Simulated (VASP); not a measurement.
**TePb: single point with r2SCAN**

The system is TePb.

```
Pb Te
1.0
     0.00000    3.23100    3.23100
     3.23100    0.00000    3.23100
     3.23100    3.23100    0.00000
Pb Te
1 1
Cartesian
  0.0000 0.0000 0.0000
  3.2310 3.2310 3.2310
```

```yaml
Program: VASP 6.6.1
Task: single point
Functional: r2SCAN
Potentials_or_basis: VASP PAW PBE potentials, release 64 (Pb_d, Te)
Cutoff: 550 eV
k_mesh: 6 × 6 × 6
Occupations: gaussian, width 0.1 eV
Spin: no spin polarisation
Dipole_correction: no
Further_INCAR_settings: ALGO = Normal; EDIFF = 1e-06; NBANDS = 17
```

```
Pressure               : 1.6 GPa
Band gap on the k mesh : 1.02 eV
```

Levels at points of the mesh, in eV from the valence-band top:
| k point | band 7 | band 8 | band 9 | band 10 | band 11 | band 12 | band 13 | band 14 |
| --- | --- | --- | --- | --- | --- | --- | --- | --- |
| (0.00, 0.00, 0.00) | -5.64 | -1.50 | -1.50 | -1.50 | 4.34 | 4.34 | 4.34 | 6.17 |
| (0.50, 0.00, 0.00) | -8.90 | -1.02 | -1.02 | 0.00 | 1.02 | 1.41 | 1.41 | 8.94 |
| (0.50, 0.50, 0.00) | -7.51 | -4.70 | -2.98 | -2.98 | 3.58 | 5.82 | 5.82 | 7.17 |

Run time: 79 s on 1 thread of Intel Xeon 8481C, with other jobs on the host, peak memory 0.22 GiB.

Caveat: the PAW data sets were made with another functional, which shifts forces and pressure a little; spin-orbit coupling is left out, which moves the levels of the heavy elements. A k mesh can miss the band edges.
